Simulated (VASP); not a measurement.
Input of a VASP 6.6.1 run:

File INCAR:

```
SYSTEM = AlGaN2
PREC     = Accurate       ! precision mode
ENCUT    = 600            ! plane-wave cutoff, eV
EDIFF    = 1E-6           ! SCF threshold, eV
ISMEAR   = 0              ! smearing method
SIGMA    = 0.1            ! smearing width, eV
LREAL    = .FALSE.        ! projectors in reciprocal space
LASPH    = .TRUE.         ! aspherical terms in the spheres
NELM     = 120            ! most SCF steps
ALGO     = Normal         ! electronic algorithm
ISIF     = 2              ! what is computed and relaxed
LWAVE    = .FALSE.        ! write WAVECAR
LCHARG   = .TRUE.         ! write CHGCAR
GGA      = PE             ! functional
LELF     = .TRUE.         ! ELF
LVHAR    = .TRUE.       
ISYM     = 0            
NBANDS   = 66             ! bands
GGA_COMPAT= .FALSE.
```

The input KPOINTS:

```
Automatic mesh
0
G
  3 3 3
  0 0 0
```

The input POSCAR:

```
AlGaN2
1.0
   -1.5849161673      2.7480575363     -5.1408007247
   -1.5839937724      2.7470371093      5.1399711474
    6.3427801009      0.0028637850      0.0005689571
Al Ga N
4 4 8
Direct
    0.0021682734     -0.0010958214      0.4993638222
    0.5031113703      0.5002601318      0.4992774091
    1.0047616008      0.9992746403      1.0008126421
    0.4192053570      0.9178645097      0.3340644788
    0.5033746006      0.5015480787      0.0018885399
    0.9222011300      0.4152812056      0.3350938797
    0.9201099072      0.4154351674      0.8320835519
    0.4192844662      0.9148118001      0.8322893391
    0.1147772038      0.2222655074      0.3340667621
    0.6102038365      0.7346753439      0.3417326014
    0.1048890580      0.2161359233      0.8293795155
    0.6165264183      0.7279207165      0.8294790674
    0.1915450037      0.8159514866      0.4957530267
    0.6821179717      0.3068060773      0.4957794796
    0.1939550964      0.8156228326      1.0070833439
    0.6933265700      0.3107341161      1.0013633909
```

Potentials or basis: VASP PAW PBE potentials, release 64 (Al, Ga_d, N).

Command:

```console
$ cat potpaw_PBE.64/Al/POTCAR potpaw_PBE.64/Ga_d/POTCAR potpaw_PBE.64/N/POTCAR > POTCAR
$ mpirun -np 1 vasp_std > vasp.out
```

(1) What does it give for the largest force?

(2) Estimate the band gap on the k mesh.

## Answers

(1) 0.037 eV/Å.

(2) 2.79 eV.

Caveat: the k points lie up to 0.43 Å⁻¹ apart.

Time and hardware: the PBE single point behind this (16 atoms in its input) took 5 min of wall time on one MPI rank of virtual AMD Turin. The host was shared with other jobs, which can slow a run.
